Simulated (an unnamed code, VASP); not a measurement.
One calculation of Co, two programs

```
Co
1.0
     1.24652   -2.15904    0.00000
     1.24652    2.15904    0.00000
     0.00000    0.00000    4.03693
Co
2
Direct
  0.66667 0.33333 0.25000
  0.33333 0.66667 0.75000
```

Alike in both runs: task single point; functional PBE; k mesh 15 × 15 × 8; occupations fermi-dirac, width 0.1 eV; collinear spin.

|  | VASP | unnamed code |
| --- | --- | --- |
| version | VASP 6.6.1 | unnamed code |
| potentials or method | VASP PAW PBE potentials, release 64 (Co) | PAW with the unnamed code's default frozen-core files, scalar-relativistic |
| plane-wave cutoff (eV) | 520 | 420 |
| valence electrons in the cell | 18 | 34 |

```csv
,VASP,unnamed code,unnamed code less VASP
pressure (GPa),-0.5,0.2,+0.74
"traceless stress, the component that is largest in VASP (GPa)",-0.15,-0.03,+0.119
net moment per atom (μB),1.61,1.62,+0.006
size of the moment on the site where the two differ most (μB),1.63,1.70,+0.061
```

Site moments also hang on the region over which each program counts them. VASP's potentials hold 18 valence electrons a cell and the unnamed code's 34, so a difference there can come from the potentials and not from the codes.

Cost of the runs:

- unnamed code: 3.7 s of wall time on 3 threads of an Intel Xeon Platinum 8488C (Sapphire Rapids), started by `dft run input.yaml --threads 3 --pin off --max-ram 9216MiB --backend cpu --events-out ev --progress --plain --runs-dir out`.

Each time is that of a single run on a shared host, so it is rough. A run may also have computed things that aren't shown. The unnamed code was a development build.
